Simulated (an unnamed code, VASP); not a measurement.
# One calculation of SiC3, two programs

```
Si C
1.0
     2.81567    1.62563    3.32787
    -2.81567    1.62563    3.32787
     0.00000   -3.25125    3.32787
Si C
2 6
Direct
  0.62304 0.62304 0.62304
  0.37696 0.37696 0.37696
  0.70918 0.14598 0.14598
  0.85402 0.29082 0.85402
  0.14598 0.70918 0.14598
  0.29082 0.85402 0.85402
  0.14598 0.14598 0.70918
  0.85402 0.85402 0.29082
```

Alike in both runs: functional PBE; k mesh 6 × 6 × 6; no spin polarisation.

The unnamed code relaxed the structure, and its values are those at the end. VASP's run is a single point on that final structure, the one shown.

```csv
,VASP,unnamed code
version,VASP 6.6.1,unnamed code
potentials or method,"VASP PAW PBE potentials, release 64 (Si, C)","scalar-relativistic, plane waves, PAW"
plane-wave cutoff (eV),520,420
occupations,"gaussian, width 0.01 eV",fixed
valence electrons in the cell,32,32
```

The unnamed code gave:

* gap on the k mesh at the Fermi level (eV): 0.89
* least direct gap on the mesh (eV): 1.74
* pressure (GPa): 0.0
* rms of the force components (eV/Å): 0.000

Task: Which values does VASP return?

Result: gap on the k mesh at the Fermi level (eV): 0.90; least direct gap on the mesh (eV): 1.75; pressure (GPa): 0.2; rms of the force components (eV/Å): 0.026.

Cost of the runs:

|  | unnamed code | VASP |
| --- | --- | --- |
| wall time | 7.9 s | not given |
| run on | 3 threads | 1 core |
| processor | Arm Neoverse V2 | Intel Xeon 6975P-C (Granite Rapids) |
| launch command | `dft run input.yaml --threads 3 --pin off --max-ram 7680MiB --backend cpu --events-out ev --progress --plain --runs-dir out` | `mpirun -np 1 vasp_std > vasp.out` |

Each run was timed once on a shared host, so it is rough. The unnamed code's time covers its whole relaxation, of 6 steps. The unnamed code was a development build. These times show the scale of the cost.
